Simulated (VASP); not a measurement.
# B2AsH2 (Fmmm) in VASP: further runs, part 2 of 2

VASP 6.6.1.

## 3. Relaxation of cell and atoms, PBE

Input file INCAR:

```
SYSTEM = B2AsH2
ALGO     = Normal         ! electronic algorithm
EDIFF    = 1E-7           ! SCF threshold, eV
EDIFFG   = -0.04          ! ionic threshold
ENCUT    = 600            ! plane-wave cutoff, eV
GGA      = PE             ! functional
IBRION   = 2              ! ionic algorithm
ISIF     = 3              ! what is computed and relaxed
ISMEAR   = 0              ! smearing method
LASPH    = .True.         ! aspherical terms in the spheres
LCHARG   = .False.        ! write CHGCAR
LREAL    = .False.        ! projectors in reciprocal space
LWAVE    = .False.        ! write WAVECAR
NELM     = 100            ! most SCF steps
NSW      = 90             ! ionic steps
PREC     = Accurate       ! precision mode
SIGMA    = 0.1            ! smearing width, eV
```

Input file KPOINTS:

```
k-points
0
Gamma
  6 6 6
  0 0 0
```

Input file POSCAR:

```
B2AsH2
1.0
    0.0000000000      2.2767586600      5.0187625900
    2.2519433800      0.0000000000      5.0187625900
    2.2519433800      2.2767586600      0.0000000000
B H As
2 2 1
Direct
    0.7500000000      0.7500000000      0.7500000000
    0.2500000000      0.2500000000      0.2500000000
    0.3612000000      0.3612000000      0.6388000000
    0.6388000000      0.6388000000      0.3612000000
    0.0000000000      0.0000000000      0.0000000000
```

Potentials or basis: VASP PAW PBE potentials, release 64 (B, H, As).

On the command line:

```
> cat potpaw_PBE.64/B/POTCAR potpaw_PBE.64/H/POTCAR potpaw_PBE.64/As/POTCAR > POTCAR
> mpirun -np 1 vasp_std > vasp.out
```

OUTCAR:

```text
SYSTEM = B2AsH2
   EDIFF = 1E-7
   EDIFFG = -0.04
   ENCUT = 600
   GGA = PE
   IBRION = 2
   ISIF = 3
   ISMEAR = 0
   LASPH = .True.
   LREAL = .False.
   NELM = 100
   NSW = 90
   PREC = Accurate

 ion  position               nearest neighbor table
   1  0.750  0.750  0.750-
   2  0.250  0.250  0.250-
   3  0.361  0.361  0.639-
   4  0.639  0.639  0.361-
   5  0.000  0.000  0.000-

  LATTYP: Found a face centered orthorhombic cell.
 ALAT       =     4.5038867600
 B/A-ratio  =     1.0110194955
 C/A-ratio  =     2.2286362235

  Lattice vectors:

 A1 = (   0.0000000000,   2.2767586600,   5.0187625900)
 A2 = (   2.2519433800,   0.0000000000,   5.0187625900)
 A3 = (   2.2519433800,   2.2767586600,   0.0000000000)

Analysis of symmetry for initial positions (statically):
=====================================================================
 Subroutine PRICEL returns:
 Original cell was already a primitive cell.

 Routine SETGRP: Setting up the symmetry group for a
 face centered orthorhombic supercell.

 Subroutine GETGRP returns: Found  8 space group operations
 (whereof  8 operations were pure point group operations)
 out of a pool of  8 trial point group operations.

The static configuration has the point symmetry D_2h.

Analysis of symmetry for dynamics (positions and initial velocities):
=====================================================================
 Subroutine PRICEL returns:
 Original cell was already a primitive cell.

 Routine SETGRP: Setting up the symmetry group for a
 face centered orthorhombic supercell.

 Subroutine GETGRP returns: Found  8 space group operations
 (whereof  8 operations were pure point group operations)
 out of a pool of  8 trial point group operations.

The dynamic configuration has the point symmetry D_2h.

 Subroutine INISYM returns: Found  8 space group operations
 (whereof  8 operations are pure point group operations),
 and found     1 'primitive' translations

----------------------------------------------------------------------------------------

                                     Primitive cell

  volume of cell :      51.4637

  direct lattice vectors                    reciprocal lattice vectors
     0.000000000  2.276758660  5.018762590    -0.222030449  0.219610453  0.099626151
     2.251943380  0.000000000  5.018762590     0.222030449 -0.219610453  0.099626151
     2.251943380  2.276758660  0.000000000     0.222030449  0.219610453 -0.099626151

  length of vectors
     5.511044178  5.500838747  3.202323997     0.327798171  0.327798171  0.327798171

  position of ions in fractional coordinates (direct lattice)
     0.750000000  0.750000000  0.750000000
     0.250000000  0.250000000  0.250000000
     0.361200000  0.361200000  0.638800000
     0.638800000  0.638800000  0.361200000
     0.000000000  0.000000000  0.000000000

  ion indices of the primitive-cell ions
   primitive index   ion index
                 1           1
                 2           2
                 3           3
                 4           4
                 5           5

----------------------------------------------------------------------------------------

 KPOINTS: k-points

Automatic generation of k-mesh.
 Grid dimensions read from file:
 generate k-points for:    6    6    6

 Generating k-lattice:

  Cartesian coordinates                     Fractional coordinates (reciprocal lattice)
    -0.037005075  0.036601742  0.016604359     0.166666667  0.000000000 -0.000000000
     0.037005075 -0.036601742  0.016604359     0.000000000  0.166666667  0.000000000
     0.037005075  0.036601742 -0.016604359    -0.000000000  0.000000000  0.166666667

  Length of vectors
     0.054633029  0.054633029  0.054633029

  Shift w.r.t. Gamma in fractional coordinates (k-lattice)
     0.000000000  0.000000000  0.000000000

 Subroutine IBZKPT returns following result:
 ===========================================

 Found     46 irreducible k-points:

 Following reciprocal coordinates:
            Coordinates               Weight
  0.000000  0.000000  0.000000      1.000000
  0.166667 -0.000000 -0.000000      8.000000
  0.333333 -0.000000 -0.000000      8.000000
  0.500000 -0.000000 -0.000000      4.000000
  0.166667  0.166667  0.000000      2.000000
  0.333333  0.166667  0.000000      8.000000
[... 16 lines left out ...]
 -0.166667  0.166667  0.166667      8.000000
  0.500000  0.333333  0.166667      4.000000
 [... further k-points ...]
   k-points           NKPTS =     46   k-points in BZ     NKDIM =     46   number of bands    NBANDS=     10
   number of dos      NEDOS =    301   number of ions     NIONS =      5
   total plane-waves  NPLWV =  64512
   dimension x,y,z NGX =    48 NGY =   48 NGZ =   28
   dimension x,y,z NGXF=    96 NGYF=   96 NGZF=   56
   ions per type =               2   2   1
   NGX,Y,Z   is equivalent  to a cutoff of  14.48, 14.51, 14.54 a.u.
   NGXF,Y,Z  is equivalent  to a cutoff of  28.96, 29.01, 29.07 a.u.
 SYSTEM =  B2AsH2
   PREC   = accura    normal or accurate (medium, high low for compatibility)
   ISTART =      0    job   : 0-new  1-cont  2-samecut
   ICHARG =      2    charge: 1-file 2-atom 10-const
   ISPIN  =      1    spin polarized calculation?
   LNONCOLLINEAR =      F non collinear calculations
   LSORBIT =      F    spin-orbit coupling
   LASPH  =      T    aspherical Exc in radial PAW
   ENCUT  =  600.0 eV  44.10 Ry    6.64 a.u.  11.01 10.99  6.40*2*pi/ulx,y,z
   NELM   =    100;   NELMIN=  2; NELMDL= -5     # of ELM steps
   EDIFF  = 0.1E-06   stopping-criterion for ELM
   LREAL  =      F    real-space projection
   EDIFFG = -.4E-01   stopping-criterion for IOM
   NSW    =     90    number of steps for IOM
   IBRION =      2    ionic relax: 0-MD 1-quasi-New 2-CG
   NFREE  =      1    steps in history (QN), initial steepest desc. (CG)
   ISIF   =      3    stress and relaxation
   ISYM   =      2    0-nonsym 1-usesym 2-fastsym
   POTIM  = 0.5000    time-step for ionic-motion
   TEBEG  =    0.0;   TEEND  =   0.0 temperature during run
   PSTRESS=    0.0 pullay stress
   NELECT =      13.0000    total number of electrons
   NUPDOWN=      -1.0000    fix difference up-down
   EMIN   =  10.00;   EMAX   =-10.00  energy-range for DOS
   EFERMI =   0.00;   METHOD = LEGACY
   ISMEAR =     0;   SIGMA  =   0.10  broadening in eV -4-tet -1-fermi 0-gaus
   EFERMI_NEDOS =   21; number of points for ismear=-14 and -15
   IALGO  =     38    algorithm
   IMIX   =      4    mixing-type and parameters
     AMIX     =   0.40;   BMIX     =  1.00
     AMIX_MAG =   1.60;   BMIX_MAG =  1.00
  volume/ion in A,a.u.               =      10.29        69.46
  Fermi-wavevector in a.u.,A,eV,Ry     =   1.034877  1.955635 14.571449  1.070971
  Thomas-Fermi vector in A             =   2.169194
   LORBIT       =      0    0 simple, 1 ext, 2 COOP (PROOUT), +10 PAW based schemes
   GGA     = PE    functional components
   LHFCALC =     F    Hartree Fock is set to
   AEXX    =    0.0000 exact exchange contribution
   IVDW    =     0    specifies the selected vdW correction
   LEPSILON=     F    determine dielectric tensor
   LRPA    =     F    only Hartree local field effects (RPA)
 conjugate gradient relaxation of ions
 non-spin polarized calculation
 Gauss-broadening in eV      SIGMA  =   0.10
  energy-cutoff  :      600.00
  volume of cell :       51.46
 maximum number of plane-waves:      1738
 NGX is ok and might be reduce to    48

--------------------------------------- Ionic step        1  -------------------------------------------

 number of electron      13.0000000 magnetization

 Free energy of the ion-electron system (eV)
  ---------------------------------------------------
  ext. energy  EPLUGINS =         0.00000000
  ---------------------------------------------------
  free energy    TOTEN  =       -17.21236837 eV

  energy without entropy =      -17.20376858  energy(sigma->0) =      -17.20806848

 E-fermi :   3.8681     XC(G=0): -10.2919

 val. band max:        3.8563041152   @ k =   0.5000   0.1667  -0.0000
 cond. band min:       3.8997835958   @ k =  -0.1667   0.1667   0.1667
 fundamental gap:      0.0434794807
 Fermi energy:         3.8680909781

 k-point     1 :       0.0000    0.0000    0.0000
  band No.  band energies     occupation
      1      -9.5128      2.00000
      2      -5.1504      2.00000
      3      -3.2202      2.00000
      4       2.9870      2.00000
      5       3.1412      2.00000
      6       4.9748      0.00000
      7       5.6300      0.00000
      8       5.6405      0.00000
      9       5.6831      0.00000
     10       5.7912      0.00000
[... 409 lines left out ...]
  FREE ENERGIE OF THE ION-ELECTRON SYSTEM (eV)
  ---------------------------------------------------
  free  energy   TOTEN  =       -18.6691333167 eV

  energy  without entropy=      -18.6641615419  energy(sigma->0) =      -18.66664743

[... ionic steps 4 to 28 ...]

--------------------------------------- Ionic step       29  -------------------------------------------

 number of electron      13.0000000 magnetization

------------------------ aborting loop because EDIFF is reached ----------------------------------------
[... 73 lines left out ...]
--------------------------------------- Ionic step       31  -------------------------------------------

 number of electron      13.0000000 magnetization

 Free energy of the ion-electron system (eV)
  ---------------------------------------------------
  ext. energy  EPLUGINS =         0.00000000
  ---------------------------------------------------
  free energy    TOTEN  =       -20.36267174 eV

  energy without entropy =      -20.35649040  energy(sigma->0) =      -20.35958107

 E-fermi :   4.9559     XC(G=0): -10.7172

 val. band max:        4.9145105238   @ k =   0.5000  -0.3333   0.1667
 cond. band min:       4.9737111426   @ k =   0.3333   0.3333   0.0000
 fundamental gap:      0.0592006188
 Fermi energy:         4.9558681432

 k-point     1 :       0.0000    0.0000    0.0000
  band No.  band energies     occupation
      1     -10.0168      2.00000
      2      -5.8027      2.00000
      3      -2.1926      2.00000
      4       0.5440      2.00000
      5       4.8785      1.72627
      6       6.3283      0.00000
      7       8.7102      0.00000
      8       8.9453      0.00000
      9       9.1607      0.00000
     10       9.4328      0.00000
[... 331 lines left out ...]
  FREE ENERGIE OF THE ION-ELECTRON SYSTEM (eV)
  ---------------------------------------------------
  free  energy   TOTEN  =       -20.3626717396 eV

  energy  without entropy=      -20.3564903991  energy(sigma->0) =      -20.35958107

 reached required accuracy - stopping structural energy minimisation
```

Run time: 26 min. Hardware: 1 thread of Intel Xeon 8259CL, shared host; peak memory 0.29 GiB.

What came out:

- Free energy: -20.3627 eV
- Relaxed volume: 8.72 Å³/atom
- Relaxed cell: a = 5.704 Å, b = 5.235 Å, c = 3.182 Å, α = 81.37°, β = 65.16°, γ = 33.47°
- Space group after relaxing (to 0.1 Å): Fmmm (No. 69)
- Energy gained by relaxing: 630.1 meV/atom
- Ionic steps: 31
- Pressure after relaxing: 0.2 GPa
- Largest force after relaxing: 0.023 eV/Å
- Band gap on the k mesh: zero (an odd number of electrons rules out a gap without spin polarisation)

Forces in eV/Å, atoms in the order of the input:
```
B    0.000  0.000  0.000
B    0.000  0.000  0.000
H    0.000  0.000 -0.023
H    0.000  0.000  0.023
As   0.000  0.000  0.000
```

Step by step:
```
step  energy change (eV)  largest force (eV/Å)  pressure (GPa)  volume (Å³)
   1              0.0000                1.1032          -22.57        51.46
   2             -1.2820                1.0363          -10.40        41.39
   3             -1.4568                0.9081            0.57        37.71
   4             -1.4581                0.8872            2.31        37.26
   5             -1.5596                0.8341            3.03        37.35
   6             -1.8452                0.6586            4.51        37.58
   7             -2.0879                0.3954           11.24        37.91
   8             -2.1472                0.4508            7.45        39.01
   9             -2.1729                0.4678            3.71        40.32
  10             -2.1756                0.4440            2.73        40.72
  11             -2.1825                0.4100            0.85        41.52
  12             -2.1877                0.3862           -2.58        43.15
  13             -2.3059                0.3989           -3.63        43.57
  14             -2.8044                0.2039           -5.36        44.55
  15             -2.5482                0.1698            2.58        45.36
  16             -3.0065                0.2882           -5.04        45.04
  17             -2.9314                0.3372            5.34        43.16
  18             -3.0460                0.3051           -1.84        44.37
  19             -3.0811                0.3020            0.43        43.70
  20             -3.0847                0.3004            1.45        43.43
  21             -3.1008                0.2688            0.87        43.81
  22             -3.1243                0.1666           -0.46        44.81
  23             -3.1273                0.1188           -1.00        45.25
  24             -3.1350                0.0940            0.00        44.71
  25             -3.1386                0.0601            1.38        44.01
  26             -3.1414                0.0496            1.24        43.94
  27             -3.1476                0.0149            0.83        43.72
  28             -3.1478                0.0659            0.16        43.28
  29             -3.1499                0.0240            0.47        43.50
  30             -3.1499                0.0259            0.46        43.49
  31             -3.1503                0.0232            0.23        43.58
```

Final structure:
```xyz
5
Lattice="0.0000 2.7612 4.9906 1.5813 0.0000 4.9906 1.5813 2.7612 0.0000" Properties=species:S:1:pos:R:3 pbc="T T T"
B     2.3719    4.1418    7.4858
B     0.7906    1.3806    2.4953
H     1.5813    2.7612    2.9459
H     1.5813    2.7612    7.0352
As    0.0000    0.0000    0.0000
```

Caveat: the volume moved by over 15 % at a fixed basis, so the end points are rough; an odd number of electrons without spin polarisation forces a metal; a magnetic or distorted state may lie lower.

The gap in the log of VASP goes by the Fermi energy; the results here count the filled bands.